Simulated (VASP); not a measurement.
A run of VASP 6.6.1:

File INCAR:

```
SYSTEM = Li3ZrO
PREC     = Accurate       ! precision mode
ENCUT    = 750            ! plane-wave cutoff, eV
EDIFF    = 1E-7           ! SCF threshold, eV
ISMEAR   = 0              ! smearing method
SIGMA    = 0.2            ! smearing width, eV
LREAL    = .False.        ! projectors in reciprocal space
LASPH    = .True.         ! aspherical terms in the spheres
NELM     = 120            ! most SCF steps
ALGO     = Normal         ! electronic algorithm
ISIF     = 3              ! what is computed and relaxed
LWAVE    = .False.        ! write WAVECAR
LCHARG   = .False.        ! write CHGCAR
GGA      = PE             ! functional
IBRION   = 2              ! ionic algorithm
NSW      = 36             ! ionic steps
EDIFFG   = -0.08          ! ionic threshold
GGA_COMPAT= .False.      
NELMIN   = 4
```

KPOINTS

```
Automatic mesh
0
Gamma
  5 5 5
  0 0 0
```

File POSCAR:

```
Li3ZrO
1.0
    3.6428663200      0.0000000000      0.0000000000
    0.0000000000      3.6428663200      0.0000000000
    0.0000000000      0.0000000000      3.6428663200
Li Zr O
3 1 1
Direct
    0.5000000000      0.0000000000      0.0000000000
    0.0000000000      0.5000000000      0.0000000000
    0.0000000000      0.0000000000      0.5000000000
    0.0000000000      0.0000000000      0.0000000000
    0.5000000000      0.5000000000      0.5000000000
```

Potentials or basis: VASP PAW PBE potentials, release 64 (Li_sv, Zr_sv, O).

Run with:

```bash
$ cat potpaw_PBE.64/Li_sv/POTCAR potpaw_PBE.64/Zr_sv/POTCAR potpaw_PBE.64/O/POTCAR > POTCAR
$ mpirun -np 1 vasp_std > vasp.out
```

Hardware: 1 thread of Intel(R) Xeon(R) Processor (Emerald Rapids), on a shared host.

Q: How long does it take, and how much memory?

A: Run time: 120 s on 1 thread of Intel(R) Xeon(R) Processor (Emerald Rapids), with other jobs on the host, peak memory 0.22 GiB. Counts: scf iterations 100, k points 10, ion steps 5.
